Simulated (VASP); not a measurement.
# Re3Bi (Pm-3m) in VASP: a series of runs, part 2 of 2

VASP 6.6.1. The steps go on from the part before.

**3. Single point, PBE**

This run uses another cell than the first one, of 23.32 Å³/atom.

File INCAR:

```
SYSTEM = Re3Bi
PREC = Accurate ; ENCUT = 600
EDIFF = 1E-6 ; ISMEAR = 0
SIGMA = 0.1 ; LREAL = .FALSE.
LASPH = .TRUE. ; NELM = 120
ALGO = Normal ; ISIF = 2
LWAVE = .FALSE. ; LCHARG = .FALSE.
GGA = PE ; NBANDS = 26
GGA_COMPAT = .FALSE.
```

File KPOINTS:

```
regular mesh
0
G
  4 4 4
  0 0 0
```

File POSCAR:

```
Re3Bi
1.0
    4.5350295825      0.0000000000      0.0000000000
    0.0000000000      4.5350295825      0.0000000000
    0.0000000000      0.0000000000      4.5350295825
Re Bi
3 1
Direct
    0.5000000000      0.0000000000      0.0000000000
    0.0000000000      0.5000000000      0.0000000000
    0.0000000000      0.0000000000      0.5000000000
    0.0000000000      0.0000000000      0.0000000000
```

Potentials or basis: VASP PAW PBE potentials, release 64 (Re, Bi_d).

On the command line:

```sh
cat potpaw_PBE.64/Re/POTCAR potpaw_PBE.64/Bi_d/POTCAR > POTCAR
mpirun -np 1 vasp_std > vasp.out
```

OUTCAR:

```text
SYSTEM = Re3Bi
   PREC = Accurate
   ENCUT = 600
   EDIFF = 1E-6
   ISMEAR = 0
   LREAL = .FALSE.
   LASPH = .TRUE.
   NELM = 120
   ISIF = 2
   GGA = PE

 ion  position               nearest neighbor table
   1  0.500  0.000  0.000-   4 2.27   4 2.27   2 3.21   3 3.21   2 3.21   2 3.21   3 3.21   3 3.21
                             3 3.21   2 3.21
   2  0.000  0.500  0.000-   4 2.27   4 2.27   1 3.21   3 3.21   1 3.21   3 3.21   3 3.21   3 3.21
                             1 3.21   1 3.21
   3  0.000  0.000  0.500-   4 2.27   4 2.27   1 3.21   1 3.21   2 3.21   2 3.21   2 3.21   2 3.21
                             1 3.21   1 3.21
   4  0.000  0.000  0.000-   1 2.27   2 2.27   3 2.27   3 2.27   2 2.27   1 2.27

  LATTYP: Found a simple cubic cell.
 ALAT       =     4.5350295825

  Lattice vectors:

 A1 = (   4.5350295825,   0.0000000000,   0.0000000000)
 A2 = (   0.0000000000,   4.5350295825,   0.0000000000)
 A3 = (   0.0000000000,   0.0000000000,   4.5350295825)

Analysis of symmetry for initial positions (statically):
=====================================================================
 Subroutine PRICEL returns:
 Original cell was already a primitive cell.

 Routine SETGRP: Setting up the symmetry group for a
 simple cubic supercell.

 Subroutine GETGRP returns: Found 48 space group operations
 (whereof 48 operations were pure point group operations)
 out of a pool of 48 trial point group operations.

The static configuration has the point symmetry O_h .

Analysis of symmetry for dynamics (positions and initial velocities):
=====================================================================
 Subroutine PRICEL returns:
 Original cell was already a primitive cell.

 Routine SETGRP: Setting up the symmetry group for a
 simple cubic supercell.

 Subroutine GETGRP returns: Found 48 space group operations
 (whereof 48 operations were pure point group operations)
 out of a pool of 48 trial point group operations.

The dynamic configuration has the point symmetry O_h .

 Subroutine INISYM returns: Found 48 space group operations
 (whereof 48 operations are pure point group operations),
 and found     1 'primitive' translations

----------------------------------------------------------------------------------------

                                     Primitive cell

  volume of cell :      93.2697

  direct lattice vectors                    reciprocal lattice vectors
     4.535029582  0.000000000  0.000000000     0.220505728  0.000000000  0.000000000
     0.000000000  4.535029582  0.000000000     0.000000000  0.220505728  0.000000000
     0.000000000  0.000000000  4.535029582     0.000000000  0.000000000  0.220505728

  length of vectors
     4.535029582  4.535029582  4.535029582     0.220505728  0.220505728  0.220505728

  position of ions in fractional coordinates (direct lattice)
     0.500000000  0.000000000  0.000000000
     0.000000000  0.500000000  0.000000000
     0.000000000  0.000000000  0.500000000
     0.000000000  0.000000000  0.000000000

  ion indices of the primitive-cell ions
   primitive index   ion index
                 1           1
                 2           2
                 3           3
                 4           4

----------------------------------------------------------------------------------------

 KPOINTS: regular mesh

Automatic generation of k-mesh.
[... 24 lines left out ...]
  0.250000  0.000000  0.000000      6.000000
  0.500000  0.000000  0.000000      3.000000
  0.250000  0.250000  0.000000     12.000000
  0.500000  0.250000  0.000000     12.000000
  0.500000  0.500000  0.000000      3.000000
  0.250000  0.250000  0.250000      8.000000
  0.500000  0.250000  0.250000     12.000000
  0.500000  0.500000  0.250000      6.000000
  0.500000  0.500000  0.500000      1.000000
   k-points           NKPTS =     10   k-points in BZ     NKDIM =     10   number of bands    NBANDS=     26
   number of dos      NEDOS =    301   number of ions     NIONS =      4
   total plane-waves  NPLWV =  46656
   dimension x,y,z NGX =    36 NGY =   36 NGZ =   36
   dimension x,y,z NGXF=    72 NGYF=   72 NGZF=   72
   ions per type =               3   1
   NGX,Y,Z   is equivalent  to a cutoff of  13.20, 13.20, 13.20 a.u.
   NGXF,Y,Z  is equivalent  to a cutoff of  26.39, 26.39, 26.39 a.u.
 SYSTEM =  Re3Bi
   PREC   = accura    normal or accurate (medium, high low for compatibility)
   ISTART =      0    job   : 0-new  1-cont  2-samecut
   ICHARG =      2    charge: 1-file 2-atom 10-const
   ISPIN  =      1    spin polarized calculation?
   LNONCOLLINEAR =      F non collinear calculations
   LSORBIT =      F    spin-orbit coupling
   LASPH  =      T    aspherical Exc in radial PAW
   ENCUT  =  600.0 eV  44.10 Ry    6.64 a.u.   9.06  9.06  9.06*2*pi/ulx,y,z
   NELM   =    120;   NELMIN=  2; NELMDL= -5     # of ELM steps
   EDIFF  = 0.1E-05   stopping-criterion for ELM
   LREAL  =      F    real-space projection
   EDIFFG = 0.1E-04   stopping-criterion for IOM
   NSW    =      0    number of steps for IOM
   IBRION =     -1    ionic relax: 0-MD 1-quasi-New 2-CG
   NFREE  =      0    steps in history (QN), initial steepest desc. (CG)
   ISIF   =      2    stress and relaxation
   ISYM   =      2    0-nonsym 1-usesym 2-fastsym
   POTIM  = 0.5000    time-step for ionic-motion
   TEBEG  =    0.0;   TEEND  =   0.0 temperature during run
   PSTRESS=    0.0 pullay stress
   NELECT =      36.0000    total number of electrons
   NUPDOWN=      -1.0000    fix difference up-down
   EMIN   =  10.00;   EMAX   =-10.00  energy-range for DOS
   EFERMI =   0.00;   METHOD = LEGACY
   ISMEAR =     0;   SIGMA  =   0.10  broadening in eV -4-tet -1-fermi 0-gaus
   EFERMI_NEDOS =   21; number of points for ismear=-14 and -15
   IALGO  =     38    algorithm
   IMIX   =      4    mixing-type and parameters
     AMIX     =   0.40;   BMIX     =  1.00
     AMIX_MAG =   1.60;   BMIX_MAG =  1.00
  volume/ion in A,a.u.               =      23.32       157.35
  Fermi-wavevector in a.u.,A,eV,Ry     =   1.191961  2.252481 19.330778  1.420772
  Thomas-Fermi vector in A             =   2.328011
   LORBIT       =      0    0 simple, 1 ext, 2 COOP (PROOUT), +10 PAW based schemes
   GGA     = PE    functional components
   LHFCALC =     F    Hartree Fock is set to
   AEXX    =    0.0000 exact exchange contribution
   IVDW    =     0    specifies the selected vdW correction
   LEPSILON=     F    determine dielectric tensor
   LRPA    =     F    only Hartree local field effects (RPA)
 non-spin polarized calculation
 Gauss-broadening in eV      SIGMA  =   0.10
  energy-cutoff  :      600.00
  volume of cell :       93.27
 maximum number of plane-waves:      3136
   NGX = 19   NGY = 19   NGZ = 19

 number of electron      36.0000006 magnetization

 Free energy of the ion-electron system (eV)
  ---------------------------------------------------
  ext. energy  EPLUGINS =         0.00000000
  ---------------------------------------------------
  free energy    TOTEN  =       -18.80260032 eV

  energy without entropy =      -18.78694747  energy(sigma->0) =      -18.79477390

 E-fermi :   4.8890     XC(G=0): -10.7645

 val. band max:        4.8477246175   @ k =   0.2500   0.0000   0.0000
 cond. band min:       4.9791031028   @ k =   0.2500   0.2500   0.0000
 fundamental gap:      0.1313784853
 Fermi energy:         4.8889620014

 k-point     1 :       0.0000    0.0000    0.0000
  band No.  band energies     occupation
      1     -19.4668      2.00000
      2     -19.4668      2.00000
      3     -18.8211      2.00000
      4     -18.8211      2.00000
      5     -18.8211      2.00000
      6     -10.4313      2.00000
[... 279 lines left out ...]
     25       7.8857      0.00000
     26       7.8857      0.00000

------------------------ aborting loop because EDIFF is reached ----------------------------------------

  FORCE on cell =-STRESS in cart. coord.  units (eV):
  Direction    XX          YY          ZZ          XY          YZ          ZX
  --------------------------------------------------------------------------------------
  -------------------------------------------------------------------------------------
  Total       32.6812046     32.6812046     32.6812046      0.0000000     -0.0000000      0.0000000
  in kB      561.3946437    561.3946437    561.3946437      0.0000000     -0.0000000      0.0000000
  external PRESSURE =     561.3946437 kB  Pullay stress =       0.0000000 kB

 VOLUME and BASIS-vectors are now :
 -----------------------------------------------------------------------------
  energy-cutoff  :      600.00
  volume of cell :       93.27
      direct lattice vectors                 reciprocal lattice vectors
     4.535029582  0.000000000  0.000000000     0.220505728  0.000000000  0.000000000
     0.000000000  4.535029582  0.000000000     0.000000000  0.220505728  0.000000000
     0.000000000  0.000000000  4.535029582     0.000000000  0.000000000  0.220505728

 POSITION                                       TOTAL-FORCE (eV/Angst)
 -----------------------------------------------------------------------------------
      2.26751      0.00000      0.00000         0.000000      0.000000      0.000000
      0.00000      2.26751      0.00000         0.000000      0.000000      0.000000
      0.00000      0.00000      2.26751         0.000000      0.000000      0.000000
      0.00000      0.00000      0.00000         0.000000      0.000000      0.000000
 -----------------------------------------------------------------------------------
    total drift:                                0.000000     -0.000000     -0.000000

  FREE ENERGIE OF THE ION-ELECTRON SYSTEM (eV)
  ---------------------------------------------------
  free  energy   TOTEN  =       -18.8026003196 eV

  energy  without entropy=      -18.7869474710  energy(sigma->0) =      -18.79477390
```

OSZICAR:

```text
N       E                     dE             d eps       ncg     rms          rms(c)
DAV:   1     0.322791134686E+03    0.32279E+03   -0.18309E+04   956   0.177E+03
DAV:   2     0.144997650484E+02   -0.30829E+03   -0.29628E+03   996   0.677E+02
DAV:   3    -0.174040159962E+02   -0.31904E+02   -0.29174E+02   924   0.255E+02
DAV:   4    -0.206089299918E+02   -0.32049E+01   -0.29960E+01   960   0.779E+01
DAV:   5    -0.208603587687E+02   -0.25143E+00   -0.24722E+00  1008   0.220E+01    0.465E+01
DAV:   6    -0.191199687041E+02    0.17404E+01   -0.31692E+00   984   0.308E+01    0.191E+01
DAV:   7    -0.188277616354E+02    0.29221E+00   -0.67230E-01  1008   0.122E+01    0.399E+00
DAV:   8    -0.188033489405E+02    0.24413E-01   -0.63558E-02  1030   0.495E+00    0.515E-01
DAV:   9    -0.188026140010E+02    0.73494E-03   -0.44050E-03   960   0.893E-01    0.143E-01
DAV:  10    -0.188026035474E+02    0.10454E-04   -0.53028E-04   992   0.342E-01    0.354E-02
DAV:  11    -0.188026019871E+02    0.15602E-05   -0.28209E-05   984   0.903E-02    0.305E-02
DAV:  12    -0.188025990564E+02    0.29308E-05   -0.12053E-06   614   0.204E-02    0.559E-03
DAV:  13    -0.188026001595E+02   -0.11031E-05   -0.12184E-06   458   0.178E-02    0.761E-03
DAV:  14    -0.188026003196E+02   -0.16011E-06   -0.34385E-07   386   0.168E-02
   1 F= -.18802600E+02 E0= -.18794774E+02  d E =-.156528E-01
```

stdout:

```text
POSCAR found type information on POSCAR ReBi
 POSCAR found :  2 types and       4 ions
 scaLAPACK will be used
 LDA part: xc-table for (Slater+PW92), standard interpolation
 POSCAR, INCAR and KPOINTS ok, starting setup
 FFT: planning ... GRIDC
 FFT: planning ... GRID_SOFT
 FFT: planning ... GRID
 WAVECAR not read
 entering main loop
```

Wall time 29 s (1 thread of Intel Xeon 8481C, shared host); peak memory 0.22 GiB.

What came out:

```yaml
Free_energy: -18.8026 eV
Pressure: 56.1 GPa
Band_gap_on_the_k_mesh: zero (bands 18 and 19 overlap by 1.23 eV)
```

Levels at points of the mesh, in eV from the Fermi level:
```tsv
k point	band 13	band 14	band 15	band 16	band 17	band 18	band 19	band 20	band 21	band 22
(0.00, 0.00, 0.00)	-1.66	-1.66	-1.66	0.19	0.19	0.19	0.90	0.90	1.41	1.41
(0.50, 0.00, 0.00)	-1.92	-1.92	-1.15	-0.55	-0.27	0.17	0.17	0.25	0.99	1.41
(0.50, 0.50, 0.00)	-1.50	-1.45	-1.45	-1.40	-1.33	-0.89	-0.25	-0.11	0.84	2.00
(0.50, 0.50, 0.50)	-1.94	-1.83	-1.83	-1.83	0.77	0.77	1.32	1.32	1.32	1.40
```

Caveat: the cell stands under pressure; spin-orbit coupling is left out, which moves the levels of the heavy elements.

The gap in the log of VASP goes by the Fermi energy; the results here count the filled bands.